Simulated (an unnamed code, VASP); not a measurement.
**Au in VASP and in the unnamed code**

```
Au
1.0
     5.29313    0.00000    0.00000
     0.00000    5.68022    0.00000
     0.00000    0.00000   28.93247
Au
12
Cartesian
  1.9985 3.8730 16.4220
  4.6202 5.1674 16.6268
  1.9611 1.0683 16.5993
  4.6297 2.3579 16.4232
  0.3724 3.7713 18.8905
  2.8987 5.2974 18.9567
  0.2487 0.9522 18.9580
  3.0024 2.4771 18.8893
  3.9146 3.8490 21.3228
  1.2382 5.2355 21.3581
  3.8804 1.0060 21.3501
  1.2599 2.3902 21.3238
```

Alike in both runs: task single point; functional PBE; k mesh 7 × 6 × 1; occupations gaussian, width 0.1 eV; no spin polarisation.

|  | VASP | unnamed code |
| --- | --- | --- |
| version | VASP 6.6.1 | unnamed code |
| potentials or method | VASP PAW PBE potentials, release 64 (Au) | scalar-relativistic, plane waves, PAW |
| plane-wave cutoff (eV) | 520 | 420 |
| valence electrons in the cell | 132 | 228 |

|  | VASP | unnamed code | unnamed code less VASP |
| --- | --- | --- | --- |
| gap on the k mesh at the Fermi level (eV) | none | none | - |
| rms of the force components (eV/Å) | 0.087 | 0.088 | +0.0007 |

Atom by atom the forces differ by 0.003 eV/Å (rms over components). A gap of «none» marks a metal or a gap that the smearing closes. VASP's potentials hold 132 valence electrons a cell and the unnamed code's 228, so a difference there can come from the potentials and not from the codes. The unnamed code's warnings: xc potential rough in thin density.

Spin-orbit coupling is off throughout.

Cost of the runs:

|  | VASP | unnamed code |
| --- | --- | --- |
| wall time | not given | 71 s |
| run on | 4 cores (one MPI rank each) | 8 threads |
| processor | virtual AMD Turin | Arm Neoverse V1 |
| launch command | `mpirun -np 4 vasp_std > vasp.out` | `dft run input.yaml --threads 8 --pin off --max-ram 20480MiB --backend cpu --events-out ev --progress --plain --runs-dir out` |

Each run was timed once on a shared host, so it is rough. A run may also have computed things that aren't shown. The unnamed code was a development build.
